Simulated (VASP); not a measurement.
Input of a VASP 6.6.1 run:

File INCAR:

```
  PREC = Accurate
  ENCUT = 570
  EDIFF = 1E-6
  ISMEAR = 0
  SIGMA = 0.15
  LREAL = F
  LASPH = T
  NELM = 120
  ALGO = Normal
  ISIF = 2
  LWAVE = F
  LCHARG = F
  GGA = PS
  NBANDS = 15
  GGA_COMPAT = F
```

The input KPOINTS:

```
Automatic mesh
0
Gamma
  24 24 24
```

POSCAR

```
Pt
1.0
   -2.1287405708      1.6278604365      1.6278604365
    1.6278604365     -2.1287405708      1.6278604365
    1.6278604365      1.6278604365     -2.1287405708
Pt
1
Direct
    0.0000000000      0.0000000000      0.0000000000
```

Potentials or basis: VASP PAW PBE potentials, release 64 (Pt_sv_GW).

Run with:

```console
$ cat potpaw_PBE.64/Pt_sv_GW/POTCAR > POTCAR
$ mpirun -np 1 vasp_std > vasp.out
```

(1) Estimate the pressure.

(2) Predict the band gap on the k mesh.

Results:

(1) 147.3 GPa.

(2) zero (bands 9 and 10 overlap by 6.11 eV).

Caveat: the cell stands under pressure; the PAW data sets were made with another functional, which shifts forces and pressure a little; spin-orbit coupling is left out, which moves the levels of the heavy elements.

Time and hardware: the PBEsol single point behind this took 2.7 min of wall time on one MPI rank of Intel Xeon Platinum 8488C (Sapphire Rapids). The host was shared with other jobs, which can slow a run.
